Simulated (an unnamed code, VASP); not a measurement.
**Two plane-wave programs on PbSe**

INCAR

```
SYSTEM = PbSe
PREC = Accurate ; ENCUT = 500
EDIFF = 1E-6 ; ISMEAR = -1
SIGMA = 0.02 ; LREAL = .FALSE.
LASPH = .TRUE. ; NELM = 120
ALGO = Normal ; ISIF = 2
LWAVE = .FALSE. ; LCHARG = .FALSE.
GGA = PE ; NBANDS = 17
GGA_COMPAT = .FALSE.
```

File KPOINTS:

```
Automatic mesh
0
G
  6 6 6
  0 0 0
```

The input POSCAR:

```
PbSe
1.0
    0.0000000000      3.4232041391      3.4618863459
    3.4232041391      0.0000000000      3.4618863459
    3.4232041391      3.4232041391      0.0000000000
Pb Se
1 1
Direct
    0.0000000000      0.0000000000      0.0000000000
    0.2500000000      0.2500000000      0.2500000000
```

Input for the unnamed code:

```yaml
crystal:
  lattice:
    - [0.0, 3.4232041391, 3.4618863459]
    - [3.4232041391, 0.0, 3.4618863459]
    - [3.4232041391, 3.4232041391, 0.0]
  atoms:
    - { symbol: Pb, position: [0.0, 0.0, 0.0] }
    - { symbol: Se, position: [0.25, 0.25, 0.25] }
kpoints:
  mp_grid: { grid: [6, 6, 6] }
  band_path:
    path:
      - [0.0, 0.0, 0.0]
      - [-0.5, -0.5, 0.0]
      - [-0.375, -0.375, 0.25]
      - [-0.375, 0.0, 0.375]
      - [0.0, 0.0, 0.5]
      - [-0.5, -0.25, 0.25]
    npoints: 1
hamiltonian:
  xc: pbe
scf:
  occupations: { method: fermi_dirac, width: 0.02 }
  n_extra_bands: 4
output:
  forces: true
  stress: true
  eigenvalues: true
```

Change from the starting cell: uniaxial_z strain +1.1%.

Alike in both runs: task single point; functional PBE; k mesh 6 × 6 × 6; occupations fermi-dirac, width 0.02 eV; no spin polarisation.

|  | VASP | unnamed code |
| --- | --- | --- |
| version | VASP 6.6.1 | unnamed code |
| potentials or method | VASP PAW PBE potentials, release 64 (Pb_d, Se) | plane waves, PAW |
| plane-wave cutoff (eV) | 500 | 420 |
| valence electrons in the cell | 20 | 30 |

|  | VASP | unnamed code | unnamed code less VASP |
| --- | --- | --- | --- |
| gap on the k mesh at the Fermi level (eV) | 0.74 | 0.74 | -0.001 |
| pressure (GPa) | 0.4 | 0.4 | +0.01 |

With one functional, cell and mesh, what is left measures potentials, basis and numerics. VASP's potentials hold 20 valence electrons a cell and the unnamed code's 30, so a difference there can come from the potentials and not from the codes.

Spin-orbit coupling is off throughout.
